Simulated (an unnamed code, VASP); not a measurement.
## Ga2GeSe2 in VASP and in the unnamed code

INCAR

```
ALGO = Normal ; EDIFF = 1E-6
EDIFFG = -0.08 ; ENCUT = 600
GGA = PE ; IBRION = 2
ISIF = 3 ; ISMEAR = 0
LASPH = T ; LCHARG = F
LREAL = F ; LWAVE = F
NELM = 80 ; NSW = 36
PREC = Accurate ; SIGMA = 0.15
```

File KPOINTS:

```
k-points
0
Gamma
  4 4 1
```

POSCAR

```
Ga2GeSe2
1.0
    3.8500000000      0.0000000000      0.0000000000
   -1.9250000000      3.3341978000      0.0000000000
    0.0000000000      0.0000000000     19.0000000000
Ga Ge Se
4 2 4
Direct
    0.6666666700      0.3333333300      0.6500000000
    0.3333333300      0.6666666700      0.3500000000
    0.0000000000      0.0000000000      0.0640000000
    0.0000000000      0.0000000000      0.9360000000
    0.3333333300      0.6666666700      0.4790000000
    0.6666666700      0.3333333300      0.5210000000
    0.0000000000      0.0000000000      0.2890000000
    0.0000000000      0.0000000000      0.7110000000
    0.6666666700      0.3333333300      0.8740000000
    0.3333333300      0.6666666700      0.1260000000
```

Input for the unnamed code:

```yaml
crystal:
  lattice:
    - [3.85, 0.0, 0.0]
    - [-1.925, 3.3341978, 0.0]
    - [0.0, 0.0, 19.0]
  atoms:
    - { symbol: Ga, position: [0.66666667, 0.33333333, 0.65] }
    - { symbol: Ga, position: [0.33333333, 0.66666667, 0.35] }
    - { symbol: Ga, position: [0.0, 0.0, 0.064] }
    - { symbol: Ga, position: [0.0, 0.0, 0.936] }
    - { symbol: Ge, position: [0.33333333, 0.66666667, 0.479] }
    - { symbol: Ge, position: [0.66666667, 0.33333333, 0.521] }
    - { symbol: Se, position: [0.0, 0.0, 0.289] }
    - { symbol: Se, position: [0.0, 0.0, 0.711] }
    - { symbol: Se, position: [0.66666667, 0.33333333, 0.874] }
    - { symbol: Se, position: [0.33333333, 0.66666667, 0.126] }
basis:
  ecutwfc: 420
kpoints:
  mp_grid: { grid: [4, 4, 1] }
hamiltonian:
  xc: pbe
scf:
  occupations: { method: gaussian, width: 0.15 }
  lower_state_search: "off"
output:
  forces: true
  stress: true
  eigenvalues: true
relax:
  adjacent_minimum: "off"
  f_tol: 0.08
  max_steps: 16
  cell: { stress_tol: 0.8 }
```

Alike in both runs: task relaxation of cell and atoms; functional PBE; k mesh 4 × 4 × 1; occupations gaussian, width 0.15 eV; no spin polarisation.

|  | VASP | unnamed code |
| --- | --- | --- |
| version | VASP 6.6.1 | unnamed code |
| potentials or method | VASP PAW PBE potentials, release 64 (Ga_d, Ge_d, Se) | scalar-relativistic, plane waves, PAW |
| plane-wave cutoff (eV) | 600 | 420 |
| valence electrons in the cell | 104 | 144 |

```csv
,VASP,unnamed code,unnamed code less VASP
"gap on the k mesh at the Fermi level, each at its own relaxed structure (eV)",0.08,0.19,+0.112
relaxed volume (Å³/atom),26.01,26.49,+0.473
relaxed length of the cell vector where the two differ most in proportion (Å),19.248,19.758,+0.5101
```

VASP's potentials hold 104 valence electrons a cell and the unnamed code's 144, so a difference there can come from the potentials and not from the codes.

The k mesh is coarse, so the values compare programs but aren't converged.

Wall times: PBE cell relaxation in the unnamed code, 80 s on one thread of AMD EPYC (Zen 3). The times give a sense of scale, and aren't a controlled comparison. The hosts were shared, and the unnamed code was a development build.
